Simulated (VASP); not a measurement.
# H20CO9 in VASP: a series of runs, part 2 of 2

VASP 6.6.1. The steps go on from the part before.

## 3. Single point, PBE

INCAR reads:

```
ALGO = Normal
EDIFF = 1E-6
ENCUT = 520
GGA = PE
GGA_COMPAT = False
ISIF = 2
ISMEAR = -1
LASPH = True
LCHARG = True
LELF = True
LREAL = False
LVHAR = True
LWAVE = False
NBANDS = 60
NELM = 120
PREC = Accurate
SIGMA = 0.02
```

KPOINTS reads:

```
k-points
0
Gamma
  1 1 1
```

POSCAR reads:

```
H20CO9
1.0
    6.7459970000      0.0000000000      0.0000000000
    0.0000000000      6.7459970000      0.0000000000
    0.0000000000      0.0000000000      6.7459970000
O H C
9 20 1
Direct
    0.5979546092      0.4896681691      0.7290397550
    0.5619332472      0.5130598190      0.1549215038
    0.1747999591      0.4759859810      0.6898906122
    0.4525202131      0.7569674282      0.4479841897
    0.6630450621     -0.1419804960     -0.0029647212
    0.9198640320      1.0092651983      0.3346280765
   -0.0597094840      0.4377559018      0.2763861294
    0.8175366814      0.1647199072      0.7677293660
    0.2229766779     -0.1160688331      0.0583160651
    0.6110735003      0.5870592590      0.6219392034
    0.4554849343      0.4468279485      0.7218799534
    0.6401870620      0.6251114550      0.0757486254
    0.5105842769      0.4533355114      0.0412244476
    0.1230507514      0.6053071177      0.6390604680
    0.0540765138      0.3837683296      0.7064189326
    0.4438928745      0.6714500466      0.3292471076
    0.4464870056      0.8880822212      0.4064039756
    0.7399202816     -0.0821820703      0.0967684984
    0.6918028573     -0.0621405554     -0.1296769032
    0.9412989659      1.1425738849      0.2895791386
    1.0268904656      0.9261937116      0.3034095627
    0.0338422920      0.4269939640      0.1691966362
   -0.1994516155      0.4346429445      0.2343612071
    0.7518236370      0.2930923331      0.7209164190
    0.8528168631      0.0790246423      0.6512899428
    0.0758672143      0.1282538371     -0.0379632544
    0.3366737341     -0.1941892355      0.0237770636
    0.2814261554      0.1907501589      0.1083605581
    0.3115625459      0.0992440406     -0.1406463715
    0.2286837661      0.0802846488     -0.0110435863
```

Potentials or basis: VASP PAW PBE potentials, release 64 (O, H, C).

Launch:

```console
cat potpaw_PBE.64/O/POTCAR potpaw_PBE.64/H/POTCAR potpaw_PBE.64/C/POTCAR > POTCAR
mpirun -np 1 vasp_gam > vasp.out
```

OUTCAR:

```text
EDIFF = 1E-6
   ENCUT = 520
   GGA = PE
   ISIF = 2
   ISMEAR = -1
   LASPH = True
   LREAL = False
   NELM = 120
   PREC = Accurate

 ion  position               nearest neighbor table
   1  0.598  0.490  0.729-  10 0.98  11 1.00
   2  0.562  0.513  0.155-  13 0.93  12 1.07
   3  0.175  0.476  0.690-  14 1.00  15 1.03
   4  0.453  0.757  0.448-  17 0.93  16 0.99
   5  0.663  0.858  0.997-  18 0.94  19 1.03
   6  0.920  0.009  0.335-  21 0.94  20 0.96
   7  0.940  0.438  0.276-  22 0.96  23 0.98
   8  0.818  0.165  0.768-  25 1.00  24 1.02
   9  0.223  0.884  0.058-  27 0.96  30 1.41
  10  0.611  0.587  0.622-   1 0.98
  11  0.455  0.447  0.722-   1 1.00
  12  0.640  0.625  0.076-   2 1.07
  13  0.511  0.453  0.041-   2 0.93
  14  0.123  0.605  0.639-   3 1.00
  15  0.054  0.384  0.706-   3 1.03
[... 12 lines left out ...]
  28  0.281  0.191  0.108-  30 1.15
  29  0.312  0.099  0.859-  30 1.05
  30  0.229  0.080  0.989-  29 1.05  26 1.10  28 1.15   9 1.41

  LATTYP: Found a simple cubic cell.
 ALAT       =     6.7459970000

  Lattice vectors:

 A1 = (   6.7459970000,   0.0000000000,   0.0000000000)
[... 214 lines left out ...]
 Fermi energy:        -2.5943026858

 k-point     1 :       0.0000    0.0000    0.0000
  band No.  band energies     occupation
      1     -22.7013      2.00000
      2     -22.5138      2.00000
      3     -22.2543      2.00000
      4     -22.1248      2.00000
      5     -22.0637      2.00000
      6     -21.9242      2.00000
[... 43 lines left out ...]
     50       6.1303      0.00000
     51       6.3980      0.00000
 [bands above 51 left out]

------------------------ aborting loop because EDIFF is reached ----------------------------------------

  FORCE on cell =-STRESS in cart. coord.  units (eV):
  Direction    XX          YY          ZZ          XY          YZ          ZX
  --------------------------------------------------------------------------------------
  -------------------------------------------------------------------------------------
  Total        1.9676360     -0.1221577      3.0001010     -1.1462437      0.9581730      1.4479935
  in kB       10.2687339     -0.6375188     15.6569813     -5.9820374      5.0005305      7.5568144
  external PRESSURE =       8.4293988 kB  Pullay stress =       0.0000000 kB

 VOLUME and BASIS-vectors are now :
 -----------------------------------------------------------------------------
  energy-cutoff  :      520.00
  volume of cell :      307.00
      direct lattice vectors                 reciprocal lattice vectors
     6.745997000  0.000000000  0.000000000     0.148236058  0.000000000  0.000000000
     0.000000000  6.745997000  0.000000000     0.000000000  0.148236058  0.000000000
     0.000000000  0.000000000  6.745997000     0.000000000  0.000000000  0.148236058

 POSITION                                       TOTAL-FORCE (eV/Angst)
 -----------------------------------------------------------------------------------
      4.03380      3.30330      4.91810        -0.588794     -0.704282     -0.041316
      3.79080      3.46110      1.04510         1.913085      2.306689      0.356891
      1.17920      3.21100      4.65400        -1.789028     -0.382870      0.149013
      3.05270      5.10650      3.02210        -0.059182     -2.309785      1.066603
      4.47290      5.78820      6.72600        -0.929378     -0.291515     -2.823513
      6.20540      0.06250      2.25740        -2.344148      0.028489      1.131655
[... 22 lines left out ...]
      2.10180      0.66950      5.79720         1.110400      0.173249     -1.559718
      1.54270      0.54160      6.67150        -0.820081      1.142841      2.290606
 -----------------------------------------------------------------------------------
    total drift:                                0.002811     -0.002395     -0.002272

  FREE ENERGIE OF THE ION-ELECTRON SYSTEM (eV)
  ---------------------------------------------------
  free  energy   TOTEN  =      -145.9969682761 eV

  energy  without entropy=     -145.9969682761  energy(sigma->0) =     -145.99696828
```

stdout:

```text
POSCAR found type information on POSCAR O H C
 POSCAR found :  3 types and      30 ions
 scaLAPACK will be used
 -----------------------------------------------------------------------------
|                                                                             |
|                                                                             |
|     You have a (more or less) 'large supercell' and for larger cells it     |
|     might be more efficient to use real-space projection operators.         |
|     Therefore, try LREAL= Auto in the INCAR file.                           |
|     Mind: For very accurate calculation, you might also keep the            |
|     reciprocal projection scheme (i.e. LREAL=.FALSE.).                      |
|                                                                             |
 -----------------------------------------------------------------------------

 LDA part: xc-table for (Slater+PW92), standard interpolation
 POSCAR, INCAR and KPOINTS ok, starting setup
 FFT: planning ... GRIDC
 FFT: planning ... GRID_SOFT
 FFT: planning ... GRID
 WAVECAR not read
 entering main loop
```

Wall time 76 s (1 thread of Intel Xeon 8259CL, shared host); peak memory 0.32 GiB.

Results:

- Free energy: -145.9970 eV
- Pressure: 0.8 GPa
- Largest force: 3.018 eV/Å

Forces on the atoms (eV/Å):
```
O   -0.589 -0.704 -0.041
O    1.913  2.307  0.357
O   -1.789 -0.383  0.149
O   -0.059 -2.310  1.067
O   -0.929 -0.292 -2.824
O   -2.344  0.028  1.132
O    0.110 -0.453  1.107
O    0.228 -0.177 -1.095
O   -1.030 -0.336  0.643
H   -0.395  0.191  0.016
H    0.702  0.538 -0.304
H   -1.015 -0.722  1.111
H   -1.077 -1.485 -1.685
H    0.454 -1.238  0.311
H    1.613  1.284 -0.338
H    0.197  0.148  0.076
H   -0.037  2.196 -0.880
H    1.290  1.051  1.588
H   -0.157 -0.642  1.699
H    0.489  0.926 -0.087
H    1.717 -0.916 -0.783
H   -0.244  0.189 -0.578
H    0.110  0.158 -0.615
H   -0.201 -0.837  0.164
H   -0.223  1.079  0.353
H   -0.042 -0.219 -0.265
H    0.886  0.158 -0.277
H    0.132 -0.857 -0.731
H    1.110  0.173 -1.560
C   -0.820  1.143  2.291
```

Caveat: the k points lie up to 0.93 Å⁻¹ apart, too coarse for converged energies, forces and pressures.

## 4. Single point, PBE

INCAR reads:

```
SYSTEM = H20CO9
PREC     = Accurate       ! precision mode
ENCUT    = 520            ! plane-wave cutoff, eV
EDIFF    = 1E-6           ! SCF threshold, eV
ISMEAR   = -1             ! smearing method
SIGMA    = 0.02           ! smearing width, eV
LREAL    = .FALSE.        ! projectors in reciprocal space
LASPH    = .TRUE.         ! aspherical terms in the spheres
NELM     = 120            ! most SCF steps
ALGO     = Normal         ! electronic algorithm
ISIF     = 2              ! what is computed and relaxed
LWAVE    = .FALSE.        ! write WAVECAR
LCHARG   = .FALSE.        ! write CHGCAR
GGA      = PE             ! functional
NBANDS   = 60             ! bands
GGA_COMPAT= .FALSE.
```

KPOINTS reads:

```
regular mesh
0
G
  1 1 1
  0 0 0
```

POSCAR reads:

```
H20CO9
1.0
    6.7459970000      0.0000000000      0.0000000000
    0.0000000000      6.7459970000      0.0000000000
    0.0000000000      0.0000000000      6.7459970000
O H C
9 20 1
Direct
    0.5426032653      0.4508896165      0.7175069897
    0.5636527855      0.5279278956      0.1449748644
    0.1719241796      0.5248001148      0.7063596382
    0.4636823882      0.7886454738      0.4763121003
    0.7053516330     -0.1445894506      0.0200711622
    0.9287137246      0.9884676794      0.3411652866
   -0.0969908525      0.4034096072      0.2729470529
    0.8208868163      0.1376223559      0.7374002686
    0.1926179333     -0.1151942404      0.0648532752
    0.6077233654      0.5689003419      0.6730806432
    0.3972726344      0.4591908357      0.6925440376
    0.6050847636      0.6330272605      0.0470945955
    0.4719687839      0.4432554595      0.0667655204
    0.1962348931      0.6680554409      0.6906762633
    0.0462051792      0.4586127151      0.6641271854
    0.5079604986      0.6921586238      0.3754522867
    0.5455828101      0.9027427673      0.4553811690
    0.7761491741     -0.1222502767      0.1556330369
    0.7630302830     -0.0327453451     -0.0600356033
    0.9179814340      1.1318267708      0.3086571192
    1.0511715318      0.9326123329      0.2736289388
   -0.0048176719      0.4795732936      0.3402610467
   -0.2216277297      0.4746370329      0.2815743915
    0.7162173360      0.2376224004      0.7077827043
    0.8628376206      0.0680848213      0.6150462267
    0.0833234880      0.1463682833     -0.0711088368
    0.3169286912     -0.1547436206      0.1412096685
    0.3139639700      0.1940409994      0.0461458847
    0.3094724175      0.0831307811     -0.2004892679
    0.2305218932      0.0878298641     -0.0435665773
```

Launch:

```console
cat potpaw_PBE.64/O/POTCAR potpaw_PBE.64/H/POTCAR potpaw_PBE.64/C/POTCAR > POTCAR
mpirun -np 1 vasp_gam > vasp.out
```

It took 78 s on 1 thread of Intel Xeon 8259CL, shared host; peak memory 0.32 GiB.

It converged, with:

| Quantity | Value |
| --- | --- |
| Free energy | -145.8787 eV |
| Pressure | -1.3 GPa |
| Largest force | 2.724 eV/Å |

Forces on the atoms (eV/Å):
```
O    0.411 -1.557  0.389
O   -1.125  0.082 -0.534
O   -0.346 -0.732 -0.117
O   -0.364 -0.611 -0.082
O    1.127  1.066  1.440
O    0.107 -0.224  0.288
O   -0.803 -1.810 -0.653
O    0.003  0.095 -0.244
O    2.103  1.706 -0.293
H   -0.208  0.760 -0.262
H    0.287  0.248 -0.080
H    0.117 -0.202  0.419
H    0.725  0.499  0.525
H   -1.077 -0.593 -0.255
H    0.919  1.347  0.367
H   -0.222 -0.039 -0.155
H    0.498  0.656 -0.051
H   -0.704 -0.112 -1.606
H   -0.557 -0.670 -0.156
H    0.281 -0.206 -0.113
H   -0.701  0.755 -0.080
H    2.005  1.390  1.184
H   -0.731 -0.100 -0.600
H    0.091 -0.201 -0.019
H   -0.257  0.343  0.161
H   -0.250 -0.032  0.127
H   -1.065  0.607 -1.204
H    0.096 -0.332  0.394
H   -0.745 -0.739  2.014
C    0.385 -1.394 -0.805
```

Stress tensor (GPa, compression positive):
```
 0.94 -0.71  0.78
-0.71 -2.34  0.67
 0.78  0.67 -2.59
```

Levels at points of the mesh, in eV from the Fermi level:
```tsv
k point	band 35	band 36	band 37	band 38	band 39	band 40	band 41	band 42	band 43	band 44
(0.00, 0.00, 0.00)	-0.99	-0.92	-0.73	-0.61	-0.48	3.94	6.05	6.47	6.99	7.29
```

Caveat: the k points lie up to 0.93 Å⁻¹ apart, too coarse for converged energies, forces and pressures.

## 5. Single point, PBE

INCAR reads:

```
SYSTEM = H20CO9
ALGO     = Normal         ! electronic algorithm
EDIFF    = 1E-6           ! SCF threshold, eV
ENCUT    = 520            ! plane-wave cutoff, eV
GGA      = PE             ! functional
GGA_COMPAT= .FALSE.      
ISIF     = 2              ! what is computed and relaxed
ISMEAR   = -1             ! smearing method
LASPH    = .TRUE.         ! aspherical terms in the spheres
LCHARG   = .FALSE.        ! write CHGCAR
LREAL    = .FALSE.        ! projectors in reciprocal space
LWAVE    = .FALSE.        ! write WAVECAR
NBANDS   = 60             ! bands
NELM     = 120            ! most SCF steps
PREC     = Accurate       ! precision mode
SIGMA    = 0.02           ! smearing width, eV
```

KPOINTS reads:

```
k-points
0
G
  1 1 1
  0 0 0
```

POSCAR reads:

```
H20CO9
1.0
    6.7459970000      0.0000000000      0.0000000000
    0.0000000000      6.7459970000      0.0000000000
    0.0000000000      0.0000000000      6.7459970000
O H C
9 20 1
Direct
    0.5314559138      0.4104211727      0.7206495941
    0.5249483509      0.5579605209      0.1192410847
    0.1325675063      0.5341389864      0.7014974955
    0.4423067487      0.7388678056      0.5017197606
    0.6842428184     -0.0972428538      0.0490068406
    0.9810558765      1.0154614655      0.3794843075
   -0.0306552167      0.4259414880      0.3310555875
    0.8182630381      0.1331900978      0.7461313724
    0.1569078670     -0.1044619498     -0.0156833749
    0.5180257270      0.5320933288      0.6330717313
    0.3889417680      0.3861549301      0.7342576642
    0.5911357506      0.6922327419      0.0939668369
    0.5051884844      0.5035578877     -0.0180699754
    0.0995701599      0.6668399052      0.6498224058
   -0.0001185888      0.4812483611      0.7174328717
    0.4156094348      0.6524017132      0.3932109664
    0.4935519538      0.8682630603      0.4591018941
    0.7273646875     -0.0659057512      0.1880522627
    0.7651500586     -0.0125555941     -0.0495553141
    1.0626153554      1.1364517357      0.3550401816
    1.0470653930      0.9176849619      0.2881560724
    0.0763415697      0.4658466347      0.2361252162
   -0.1516010161      0.4151943738      0.2621109971
    0.7137862647      0.2087015455      0.7016605551
    0.8865109190      0.0714497798      0.6339166768
    0.2141714561      0.1612956543     -0.1904833340
    0.2466647999     -0.2148385183     -0.0306996875
    0.3165581010      0.1388971860      0.0703083621
    0.4228285308      0.0030536628     -0.1356063455
    0.2860511204      0.0611177266     -0.0767269834
```

Potentials or basis: VASP PAW PBE potentials, release 64 (O, H, C).

Launch:

```console
cat potpaw_PBE.64/O/POTCAR potpaw_PBE.64/H/POTCAR potpaw_PBE.64/C/POTCAR > POTCAR
mpirun -np 1 vasp_gam > vasp.out
```

OUTCAR:

```text
SYSTEM = H20CO9
   EDIFF = 1E-6
   ENCUT = 520
   GGA = PE
   ISIF = 2
   ISMEAR = -1
   LASPH = .TRUE.
   LREAL = .FALSE.
   NELM = 120
   PREC = Accurate

 ion  position               nearest neighbor table
   1  0.531  0.410  0.721-  11 0.98  10 1.02
   2  0.525  0.558  0.119-  13 1.01  12 1.02
   3  0.133  0.534  0.701-  15 0.97  14 0.99
   4  0.442  0.739  0.502-  16 0.95  17 0.98
   5  0.684  0.903  0.049-  18 1.00  19 1.03
   6  0.981  0.015  0.379-  20 1.00  21 1.01
   7  0.969  0.426  0.331-  23 0.94  22 1.00
   8  0.818  0.133  0.746-  24 0.92  25 0.98
   9  0.157  0.896  0.984-  27 0.97  30 1.48
  10  0.518  0.532  0.633-   1 1.02
[... 304 lines left out ...]
  Total        2.6770126      0.0380555     -3.6933534     -1.2976279      1.0147569      3.3178824
  in kB       13.9708417      0.1986045    -19.2749393     -6.7720837      5.2958314     17.3154246
  external PRESSURE =      -1.7018310 kB  Pullay stress =       0.0000000 kB

 VOLUME and BASIS-vectors are now :
 -----------------------------------------------------------------------------
  energy-cutoff  :      520.00
  volume of cell :      307.00
      direct lattice vectors                 reciprocal lattice vectors
     6.745997000  0.000000000  0.000000000     0.148236058  0.000000000  0.000000000
     0.000000000  6.745997000  0.000000000     0.000000000  0.148236058  0.000000000
     0.000000000  0.000000000  6.745997000     0.000000000  0.000000000  0.148236058

 POSITION                                       TOTAL-FORCE (eV/Angst)
 -----------------------------------------------------------------------------------
      3.58520      2.76870      4.86150        -0.616328      0.768242     -0.636097
      3.54130      3.76400      0.80440        -0.146649      0.352201     -0.538242
      0.89430      3.60330      4.73230        -0.424483      0.813846      0.097959
      2.98380      4.98440      3.38460         0.184651      1.093332      1.438187
      4.61590      6.09000      0.33060         0.940052      0.889959      0.849151
      6.61820      0.10430      2.56000         1.310237     -0.444589     -0.802865
[... 22 lines left out ...]
      2.85240      0.02060      5.83120         0.402574     -0.080739     -0.073528
      1.92970      0.41230      6.22840        -1.023231      0.636615      1.313323
 -----------------------------------------------------------------------------------
    total drift:                               -0.000333     -0.000899      0.002299

  FREE ENERGIE OF THE ION-ELECTRON SYSTEM (eV)
  ---------------------------------------------------
  free  energy   TOTEN  =      -145.9012550547 eV

  energy  without entropy=     -145.9012550547  energy(sigma->0) =     -145.90125505
```

stdout:

```text
POSCAR found type information on POSCAR O H C
 POSCAR found :  3 types and      30 ions
 scaLAPACK will be used
 -----------------------------------------------------------------------------
|                                                                             |
|                                                                             |
|     You have a (more or less) 'large supercell' and for larger cells it     |
|     might be more efficient to use real-space projection operators.         |
|     Therefore, try LREAL= Auto in the INCAR file.                           |
|     Mind: For very accurate calculation, you might also keep the            |
|     reciprocal projection scheme (i.e. LREAL=.FALSE.).                      |
|                                                                             |
 -----------------------------------------------------------------------------

 LDA part: xc-table for (Slater+PW92), standard interpolation
 POSCAR, INCAR and KPOINTS ok, starting setup
 FFT: planning ... GRIDC
 FFT: planning ... GRID_SOFT
 FFT: planning ... GRID
 WAVECAR not read
 entering main loop
```

Wall time 82 s (1 thread of Intel Xeon 8259CL, shared host); peak memory 0.32 GiB.

Results:

```
Free energy   : -145.9013 eV
Pressure      : -0.2 GPa
Largest force : 3.886 eV/Å
```

Forces in eV/Å, atoms in the order of the input:
```
O   -0.616  0.768 -0.636
O   -0.147  0.352 -0.538
O   -0.424  0.814  0.098
O    0.185  1.093  1.438
O    0.940  0.890  0.849
O    1.310 -0.445 -0.803
O    2.618  0.363  0.234
O    2.883 -2.154  1.466
O    0.290  0.775 -0.578
H    0.634 -0.441  0.685
H   -0.089 -0.213  0.016
H   -0.285 -0.941 -0.253
H    0.431  0.280  0.815
H    0.623 -0.392  0.128
H   -0.118 -0.598  0.068
H    0.038 -0.235 -1.693
H   -0.169 -0.811 -0.167
H    0.181  0.155 -1.445
H   -0.645 -0.643  0.720
H   -1.002 -0.317  0.236
H   -0.557  0.633  0.530
H   -1.268 -0.252  0.611
H   -1.461  0.044 -1.271
H   -2.684  2.118 -1.128
H   -0.104  0.015 -0.200
H    0.024 -0.706  0.901
H   -0.085 -0.794  0.066
H    0.118  0.086 -1.388
H    0.403 -0.081 -0.074
C   -1.023  0.637  1.313
```

Caveat: the k points lie up to 0.93 Å⁻¹ apart, too coarse for converged energies, forces and pressures; the atoms stand as in a frame of molecular dynamics.

## 6. Summary

```csv
cell,pressure (GPa),largest force (eV/Å)
"as given, atomic positions A",1.5,3.93
"as given, atomic positions B",0.8,3.02
"as given, atomic positions C",-1.3,2.72
"as given, atomic positions D",-0.2,3.89
```

Alike in all rows: task single point; level PBE; potentials or basis VASP PAW PBE potentials, release 64 (O, H, C); no spin polarisation; k mesh 1 × 1 × 1; cutoff (eV) 520; smearing fermi-dirac 0.02 eV.

Caveats: all runs use coarse meshes; the atoms stand as in a frame of molecular dynamics (at least some runs).

Total energies depend on the potentials used, so only differences within one code and one set of settings carry meaning.
